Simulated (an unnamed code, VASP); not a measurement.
## Two plane-wave programs on CdS

```
Cd S
1.0
     0.00000    2.91000    2.91000
     2.91000    0.00000    2.91000
     2.91000    2.91000    0.00000
Cd S
1 1
Cartesian
  0.0000 0.0000 0.0000
  4.3650 4.3120 4.3120
```

Change from the starting cell: all S atoms moved +0.075 Å, as atom 2 towards its neighbour atom 2 (S) at 4.115 Å.

Alike in both runs: task single point; functional r2SCAN; k mesh 8 × 8 × 8; occupations gaussian, width 0.05 eV; no spin polarisation.

|  | VASP | unnamed code |
| --- | --- | --- |
| version | VASP 6.6.1 | unnamed code |
| potentials or method | VASP PAW PBE potentials, release 64 (Cd, S) | scalar-relativistic, plane waves, PAW |
| plane-wave cutoff (eV) | 520 | 500 |
| valence electrons in the cell | 18 | 26 |

```tsv
	VASP	unnamed code	unnamed code less VASP
gap on the k mesh at the Fermi level (eV)	1.60	1.61	+0.002
least direct gap on the mesh (eV)	1.60	1.61	+0.002
pressure (GPa)	2.4	2.1	-0.36
traceless stress, the component that is largest in VASP (GPa)	-1.33	-1.29	+0.041
rms of the force components (eV/Å)	0.240	0.235	-0.0051
```

VASP's potentials were made for PBE, not for r2SCAN. Atom by atom the forces differ by 0.005 eV/Å (rms over components). VASP's potentials hold 18 valence electrons a cell and the unnamed code's 26, so a difference there can come from the potentials and not from the codes.

Cost of the runs:

- unnamed code: 28 s of wall time on 1 thread of an Arm Neoverse V1, started by `dft run input.yaml --threads 1 --pin off --max-ram 2560MiB --backend cpu --events-out ev --progress --plain --runs-dir out`.

Each time is that of a single run on a shared host, so it is rough. A time includes anything else that the run computed. The unnamed code was a development build.
